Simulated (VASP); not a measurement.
# BN (P6_3mc) in VASP: single point with r2SCAN

Aim: the single point of BN with r2SCAN.

Everything below comes from runs of VASP 6.6.1. Logs are shortened: lines on timing, memory, paths and dates and some standing lists are left out, and cuts for length are marked.

## Step 1: The cell of the first run

The structure is hexagonal, space group P6_3mc (No. 186). The conventional cell has a = 2.543 Å, b = 2.543 Å, c = 4.207 Å, α = 90.00°, β = 90.00°, γ = 120.00°. B (site symmetry 3m) has 4 N at 1.56 to 1.58 Å within 2.1 Å. Within 2.1 Å of N (site symmetry 3m) lie 4 B at 1.56 to 1.58 Å.

## Step 2: Single point, r2SCAN

The input, POSCAR:

```
BN
1.0
    2.5433243829      0.0000000000      0.0000000000
   -1.2716621915      2.2025835257      0.0000000000
    0.0000000000      0.0000000000      4.2068547497
B N
2 2
Direct
    0.3333333333      0.6666666667     -0.0003030979
    0.6666666667      0.3333333333      0.4996969021
    0.3333333333      0.6666666667      0.3743030979
    0.6666666667      0.3333333333      0.8743030979
```

The input, INCAR.step1:

```
SYSTEM = BN
ALGO = Normal
EDIFF = 1E-5
ENCUT = 1460
GGA = PE
GGA_COMPAT = .FALSE.
ISMEAR = 0
LASPH = .TRUE.
LCHARG = .FALSE.
LREAL = .FALSE.
LWAVE = .TRUE.
NBANDS = 16
NELM = 120
PREC = Accurate
SIGMA = 0.02
```

The input, INCAR.step2:

```
SYSTEM = BN
ALGO = Normal
EDIFF = 1E-6
ENCUT = 1460
GGA_COMPAT = .FALSE.
ISIF = 2
ISMEAR = 0
ISTART = 1
LASPH = .TRUE.
LCHARG = .FALSE.
LMIXTAU = .TRUE.
LREAL = .FALSE.
LWAVE = .FALSE.
METAGGA = R2SCAN
NBANDS = 16
NELM = 120
PREC = Accurate
SIGMA = 0.02
```

The input, KPOINTS:

```
k-points
0
G
  12 12 6
  0 0 0
```

Potentials or basis: VASP PAW PBE potentials, release 64 (B_h, N_h).

On the command line:

```
$ cat potpaw_PBE.64/B_h/POTCAR potpaw_PBE.64/N_h/POTCAR > POTCAR
$ cp INCAR.step1 INCAR
$ mpirun -np 1 vasp_std > vasp.out
$ cp INCAR.step2 INCAR
$ mpirun -np 1 vasp_std > vasp.out
```

OUTCAR:

```text
SYSTEM = BN
   EDIFF = 1E-6
   ENCUT = 1460
   ISIF = 2
   ISMEAR = 0
   ISTART = 1
   LASPH = .TRUE.
   LREAL = .FALSE.
   METAGGA = R2SCAN
   NELM = 120
   PREC = Accurate

 ion  position               nearest neighbor table
   1  0.333  0.667  1.000-
   2  0.667  0.333  0.500-
   3  0.333  0.667  0.374-
   4  0.667  0.333  0.874-

  LATTYP: Found a hexagonal cell.
 ALAT       =     2.5433243829
 C/A-ratio  =     1.6540771511

  Lattice vectors:

 A1 = (   2.5433243829,   0.0000000000,   0.0000000000)
 A2 = (  -1.2716621915,   2.2025835257,   0.0000000000)
 A3 = (   0.0000000000,   0.0000000000,   4.2068547497)

Analysis of symmetry for initial positions (statically):
=====================================================================
 Subroutine PRICEL returns:
 Original cell was already a primitive cell.

 Routine SETGRP: Setting up the symmetry group for a
 hexagonal supercell.

 Subroutine GETGRP returns: Found 12 space group operations
 (whereof  6 operations were pure point group operations)
 out of a pool of 24 trial point group operations.

The static configuration has the point symmetry C_3v.
 The point group associated with its full space group is C_6v.

Analysis of symmetry for dynamics (positions and initial velocities):
=====================================================================
 Subroutine PRICEL returns:
 Original cell was already a primitive cell.

 Routine SETGRP: Setting up the symmetry group for a
 hexagonal supercell.

 Subroutine GETGRP returns: Found 12 space group operations
 (whereof  6 operations were pure point group operations)
 out of a pool of 24 trial point group operations.

The dynamic configuration has the point symmetry C_3v.
 The point group associated with its full space group is C_6v.

 Subroutine INISYM returns: Found 12 space group operations
 (whereof  6 operations are pure point group operations),
 and found     1 'primitive' translations

----------------------------------------------------------------------------------------

                                     Primitive cell

  volume of cell :      23.5663

  direct lattice vectors                    reciprocal lattice vectors
     2.543324383  0.000000000  0.000000000     0.393186181  0.227006147  0.000000000
    -1.271662191  2.202583526  0.000000000     0.000000000  0.454012294  0.000000000
     0.000000000  0.000000000  4.206854750     0.000000000  0.000000000  0.237707280

  length of vectors
     2.543324383  2.543324383  4.206854750     0.454012294  0.454012294  0.237707280

  position of ions in fractional coordinates (direct lattice)
     0.333333333  0.666666667  0.999696902
     0.666666667  0.333333333  0.499696902
     0.333333333  0.666666667  0.374303098
     0.666666667  0.333333333  0.874303098

  ion indices of the primitive-cell ions
   primitive index   ion index
                 1           1
                 2           2
                 3           3
                 4           4

----------------------------------------------------------------------------------------

 KPOINTS: k-points

Automatic generation of k-mesh.
 Grid dimensions read from file:
 generate k-points for:   12   12    6

 Generating k-lattice:

  Cartesian coordinates                     Fractional coordinates (reciprocal lattice)
     0.032765515  0.018917179  0.000000000     0.083333333  0.000000000  0.000000000
     0.000000000  0.037834358  0.000000000     0.000000000  0.083333333  0.000000000
     0.000000000  0.000000000  0.039617880     0.000000000  0.000000000  0.166666667

  Length of vectors
     0.037834358  0.037834358  0.039617880

  Shift w.r.t. Gamma in fractional coordinates (k-lattice)
     0.000000000  0.000000000  0.000000000

 Subroutine IBZKPT returns following result:
 ===========================================

 Found     76 irreducible k-points:

 Following reciprocal coordinates:
            Coordinates               Weight
  0.000000  0.000000  0.000000      1.000000
  0.083333  0.000000  0.000000      6.000000
  0.166667  0.000000  0.000000      6.000000
  0.250000  0.000000  0.000000      6.000000
  0.333333  0.000000  0.000000      6.000000
  0.416667  0.000000  0.000000      6.000000
[... 16 lines left out ...]
  0.250000  0.000000  0.166667     12.000000
  0.333333  0.000000  0.166667     12.000000
 [... further k-points ...]
   k-points           NKPTS =     76   k-points in BZ     NKDIM =     76   number of bands    NBANDS=     16
   number of dos      NEDOS =    301   number of ions     NIONS =      4
   total plane-waves  NPLWV =  55296
   dimension x,y,z NGX =    32 NGY =   32 NGZ =   54
   dimension x,y,z NGXF=    64 NGYF=   64 NGZF=  108
   ions per type =               2   2
   NGX,Y,Z   is equivalent  to a cutoff of  20.92, 20.92, 21.34 a.u.
   NGXF,Y,Z  is equivalent  to a cutoff of  41.83, 41.83, 42.68 a.u.
 SYSTEM =  BN
   PREC   = accura    normal or accurate (medium, high low for compatibility)
   ISTART =      1    job   : 0-new  1-cont  2-samecut
   ICHARG =      0    charge: 1-file 2-atom 10-const
   ISPIN  =      1    spin polarized calculation?
   LNONCOLLINEAR =      F non collinear calculations
   LSORBIT =      F    spin-orbit coupling
   LASPH  =      T    aspherical Exc in radial PAW
   ENCUT  = 1460.0 eV 107.31 Ry   10.36 a.u.   7.92  7.92 13.11*2*pi/ulx,y,z
   NELM   =    120;   NELMIN=  2; NELMDL=  0     # of ELM steps
   EDIFF  = 0.1E-05   stopping-criterion for ELM
   LREAL  =      F    real-space projection
   EDIFFG = 0.1E-04   stopping-criterion for IOM
   NSW    =      0    number of steps for IOM
   IBRION =     -1    ionic relax: 0-MD 1-quasi-New 2-CG
   NFREE  =      0    steps in history (QN), initial steepest desc. (CG)
   ISIF   =      2    stress and relaxation
   ISYM   =      2    0-nonsym 1-usesym 2-fastsym
   POTIM  = 0.5000    time-step for ionic-motion
   TEBEG  =    0.0;   TEEND  =   0.0 temperature during run
   PSTRESS=    0.0 pullay stress
   NELECT =      16.0000    total number of electrons
   NUPDOWN=      -1.0000    fix difference up-down
   EMIN   =  10.00;   EMAX   =-10.00  energy-range for DOS
   EFERMI =   0.00;   METHOD = LEGACY
   ISMEAR =     0;   SIGMA  =   0.02  broadening in eV -4-tet -1-fermi 0-gaus
   EFERMI_NEDOS =   21; number of points for ismear=-14 and -15
   IALGO  =     38    algorithm
   IMIX   =      4    mixing-type and parameters
     AMIX     =   0.40;   BMIX     =  1.00
     AMIX_MAG =   1.60;   BMIX_MAG =  1.00
  volume/ion in A,a.u.               =       5.89        39.76
  Fermi-wavevector in a.u.,A,eV,Ry     =   1.438857  2.719045 28.168267  2.070309
  Thomas-Fermi vector in A             =   2.557777
   LORBIT       =      0    0 simple, 1 ext, 2 COOP (PROOUT), +10 PAW based schemes
   METAGGA = R2SCAN    functional components
   LHFCALC =     F    Hartree Fock is set to
   AEXX    =    0.0000 exact exchange contribution
   IVDW    =     0    specifies the selected vdW correction
   LEPSILON=     F    determine dielectric tensor
   LRPA    =     F    only Hartree local field effects (RPA)
 non-spin polarized calculation
 Gauss-broadening in eV      SIGMA  =   0.02
  energy-cutoff  :     1460.00
  volume of cell :       23.57
 maximum number of plane-waves:      3018
 NGX is ok and might be reduce to    32

 number of electron      16.0000000 magnetization

 Free energy of the ion-electron system (eV)
  ---------------------------------------------------
  ext. energy  EPLUGINS =         0.00000000
  ---------------------------------------------------
  free energy    TOTEN  =       -38.32998287 eV

  energy without entropy =      -38.32998287  energy(sigma->0) =      -38.32998287

 E-fermi :   9.1983     XC(G=0): -13.7594

 val. band max:        9.1205258638   @ k =   0.0000   0.0000   0.0000
 cond. band min:      14.8555678282   @ k =   0.3333   0.3333   0.0000
 fundamental gap:      5.7350419643
 Fermi energy:         9.1983052109

 k-point     1 :       0.0000    0.0000    0.0000
  band No.  band energies     occupation
      1     -12.3722      2.00000
      2      -8.1302      2.00000
      3      -2.2076      2.00000
      4       6.9132      2.00000
      5       6.9132      2.00000
      6       8.8500      2.00000
[... 8 lines left out ...]
     15      21.9163      0.00000
     16      26.5792      0.00000

 k-point     2 :       0.0833    0.0000    0.0000
  band No.  band energies     occupation
      1     -12.2155      2.00000
      2      -8.0104      2.00000
      3      -2.0518      2.00000
      4       6.1888      2.00000
      5       6.6196      2.00000
      6       8.5159      2.00000
[... 8 lines left out ...]
     15      22.3893      0.00000
     16      26.3042      0.00000

 k-point     3 :       0.1667    0.0000    0.0000
  band No.  band energies     occupation
      1     -11.7505      2.00000
      2      -7.6684      2.00000
      3      -1.5907      2.00000
      4       4.4496      2.00000
      5       5.9295      2.00000
      6       7.0283      2.00000
[... 8 lines left out ...]
     15      23.6243      0.00000
     16      25.5006      0.00000

 k-point     4 :       0.2500    0.0000    0.0000
  band No.  band energies     occupation
      1     -10.9966      2.00000
      2      -7.1704      2.00000
      3      -0.8466      2.00000
      4       2.3951      2.00000
      5       5.1554      2.00000
      6       5.1699      2.00000
[... 8 lines left out ...]
     15      25.2313      0.00000
     16      25.6528      0.00000

 k-point     5 :       0.3333    0.0000    0.0000
  band No.  band energies     occupation
      1     -10.0000      2.00000
      2      -6.6892      2.00000
      3       0.1228      2.00000
      4       0.5639      2.00000
      5       3.3178      2.00000
      6       4.5031      2.00000
[... 8 lines left out ...]
     15      26.0847      0.00000
     16      26.7971      0.00000

 k-point     6 :       0.4167    0.0000    0.0000
  band No.  band energies     occupation
      1      -8.8868      2.00000
      2      -6.5764      2.00000
      3      -0.5463      2.00000
      4       1.1158      2.00000
      5       1.8496      2.00000
      6       4.0792      2.00000
[... 8 lines left out ...]
     15      26.4951      0.00000
     16      27.9310      0.00000
[... 267 lines left out ...]
 k-point    21 :       0.0833    0.0000    0.1667
  band No.  band energies     occupation
      1     -12.0437      2.00000
      2      -8.5628      2.00000
      3      -1.1972      2.00000
      4       6.3185      2.00000
      5       6.7474      2.00000
      6       7.7208      2.00000
[... 8 lines left out ...]
     15      22.0575      0.00000
     16      25.9514      0.00000

 k-point    22 :       0.1667    0.0000    0.1667
  band No.  band energies     occupation
      1     -11.5814      2.00000
      2      -8.1916      2.00000
      3      -0.7913      2.00000
      4       4.6019      2.00000
      5       6.0668      2.00000
      6       6.5680      2.00000
[... 8 lines left out ...]
     15      23.2858      0.00000
     16      25.5252      0.00000

 k-point    23 :       0.2500    0.0000    0.1667
  band No.  band energies     occupation
      1     -10.8329      2.00000
      2      -7.6346      2.00000
      3      -0.2015      2.00000
      4       2.6280      2.00000
      5       4.7192      2.00000
      6       5.3005      2.00000
[... 8 lines left out ...]
     15      24.8681      0.00000
     16      25.7498      0.00000

 k-point    24 :       0.3333    0.0000    0.1667
  band No.  band energies     occupation
      1      -9.8473      2.00000
      2      -7.0414      2.00000
      3      -0.0591      2.00000
      4       1.4588      2.00000
      5       2.8591      2.00000
      6       4.6531      2.00000
[... 8 lines left out ...]
     15      26.3781      0.00000
     16      26.6369      0.00000

 [... further k-points ...]
[... 5 lines left out ...]
  --------------------------------------------------------------------------------------
  -------------------------------------------------------------------------------------
  Total       -0.0355289     -0.0355289     -0.0358578      0.0000000      0.0000000      0.0000000
  in kB       -2.4154669     -2.4154669     -2.4378222      0.0000000      0.0000000      0.0000000
  external PRESSURE =      -2.4229187 kB  Pullay stress =       0.0000000 kB

 VOLUME and BASIS-vectors are now :
 -----------------------------------------------------------------------------
  energy-cutoff  :     1460.00
  volume of cell :       23.57
      direct lattice vectors                 reciprocal lattice vectors
     2.543324383  0.000000000  0.000000000     0.393186181  0.227006147  0.000000000
    -1.271662191  2.202583526  0.000000000     0.000000000  0.454012294  0.000000000
     0.000000000  0.000000000  4.206854750     0.000000000  0.000000000  0.237707280

 POSITION                                       TOTAL-FORCE (eV/Angst)
 -----------------------------------------------------------------------------------
     -0.00000      1.46839      4.20558        -0.000000     -0.000000      0.002681
      1.27166      0.73419      2.10215         0.000000     -0.000000      0.002681
     -0.00000      1.46839      1.57464         0.000000     -0.000000     -0.002681
      1.27166      0.73419      3.67807        -0.000000      0.000000     -0.002681
 -----------------------------------------------------------------------------------
    total drift:                               -0.000000     -0.000000      0.006970

  FREE ENERGIE OF THE ION-ELECTRON SYSTEM (eV)
  ---------------------------------------------------
  free  energy   TOTEN  =       -38.3299828655 eV

  energy  without entropy=      -38.3299828655  energy(sigma->0) =      -38.32998287
```

Run time: 6.4 min. Hardware: 1 thread of AMD EPYC 7R13 (Zen 3), shared host; peak memory 0.27 GiB.

Results:

```
Free energy            : -38.3300 eV
Pressure               : -0.2 GPa
Band gap on the k mesh : 5.74 eV (least direct gap 9.01 eV)
```

Forces in eV/Å, atoms in the order of the input:
```
B    0.000  0.000  0.003
B    0.000  0.000  0.003
N    0.000  0.000 -0.003
N    0.000  0.000 -0.003
```

Levels at points of the mesh, in eV from the valence-band top:
```
           k point  band 4  band 5  band 6  band 7  band 8  band 9  band 10  band 11  band 12  band 13
(0.00, 0.00, 0.00)   -2.21   -2.21   -0.27    0.00    0.00    9.10     9.10     9.33    10.23    11.57
(0.50, 0.00, 0.00)   -8.16   -7.20   -5.19   -4.53   -2.20    7.31     8.62    11.40    12.24    13.88
(0.00, 0.00, 0.50)   -5.96   -1.22   -1.22   -1.22   -1.22   10.26    10.26    10.71    10.71    10.71
(0.50, 0.00, 0.50)  -10.43   -3.92   -3.92   -3.72   -3.72    7.21     7.21    10.73    10.73    15.35
```

Caveat: the PAW data sets were made with another functional, which shifts forces and pressure a little.
